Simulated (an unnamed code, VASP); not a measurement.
## AlN in VASP and in the unnamed code

```
CELL_PARAMETERS angstrom
3.08864 0.00000 0.00000
-1.54432 2.67484 0.00000
0.00000 0.00000 4.94308
ATOMIC_POSITIONS crystal
Al 0.66667 0.33333 0.49901
Al 0.33333 0.66667 0.99901
N 0.66667 0.33333 0.88099
N 0.33333 0.66667 0.38099
```

Alike in both runs: functional LDA; k mesh 9 × 9 × 4; occupations gaussian, width 0.02 eV; no spin polarisation.

The unnamed code relaxed the structure, and its values are those at the end. VASP's run is a single point on that final structure, the one shown.

```csv
,VASP,unnamed code
version,VASP 6.6.1,unnamed code
potentials or method,"VASP PAW LDA potentials, release 64 (Al, N), cutoff 520 eV","scalar-relativistic, plane waves, PAW"
valence electrons in the cell,16,16
```

|  | VASP | unnamed code | unnamed code less VASP |
| --- | --- | --- | --- |
| gap on the k mesh at the Fermi level (eV) | 4.42 | 4.42 | -0.009 |
| least direct gap on the mesh (eV) | 4.42 | 4.42 | -0.009 |
| pressure (GPa) | 0.7 | 0.0 | -0.66 |

LDA's correlation is that of Perdew and Zunger in VASP and of Perdew and Wang (1992) in the unnamed code.

Cost of the runs:

- unnamed code: 3.3 s of wall time on 8 threads of an Intel Xeon Platinum 8259CL (Skylake/Cascade Lake), started by `dft run input.yaml --threads 8 --pin off --max-ram 22528MiB --backend cpu --events-out ev --progress --plain --runs-dir out`.

Each run was timed once on a host shared with other jobs, which can slow it. The unnamed code's time covers its whole relaxation, of 8 steps. The unnamed code was a development build.
